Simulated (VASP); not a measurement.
A run of VASP 6.6.1:

The input INCAR:

```
  ALGO = Normal
  EDIFF = 1E-6
  EDIFFG = -0.01
  ENCUT = 600
  GGA = PE
  IBRION = 2
  ISIF = 4
  ISMEAR = 0
  LASPH = T
  LCHARG = F
  LREAL = F
  LWAVE = F
  NELM = 80
  NSW = 50
  PREC = Accurate
  SIGMA = 0.02
```

Contents of KPOINTS:

```
k-points
0
Gamma
  6 6 6
```

POSCAR

```
ZnCd3Se3S
1.0
    4.0795797520      2.3553464680      3.3119824455
   -4.0795797520      2.3553464680      3.3119824455
    0.0000000000     -4.7106929360      3.3119824455
Zn Cd Se S
1 3 3 1
Direct
    0.9916576010      0.9916576010      0.9916576010
    0.5069000682      0.9959828869      0.5069000682
    0.9959828869      0.5069000682      0.5069000682
    0.5069000682      0.5069000682      0.9959828869
    0.2369009158      0.7632231650      0.2369009158
    0.7632231650      0.2369009158      0.2369009158
    0.2369009158      0.2369009158      0.7632231650
    0.7615543792      0.7615543792      0.7615543792
```

Potentials or basis: VASP PAW PBE potentials, release 64 (Zn, Cd, Se, S).

Launch:

```console
$ cat potpaw_PBE.64/Zn/POTCAR potpaw_PBE.64/Cd/POTCAR potpaw_PBE.64/Se/POTCAR potpaw_PBE.64/S/POTCAR > POTCAR
$ mpirun -np 1 vasp_std > vasp.out
```

Hardware: 1 thread of AMD EPYC 9R45 96-Core Processor (Zen 5), on a shared host.

Problem. Estimate the wall time of this run.

Solution. Run time: 4.7 min on 1 thread of AMD EPYC 9R45 96-Core Processor (Zen 5), with other jobs on the host, peak memory 0.52 GiB. Counts: scf iterations 25, k points 32, ion steps 3.
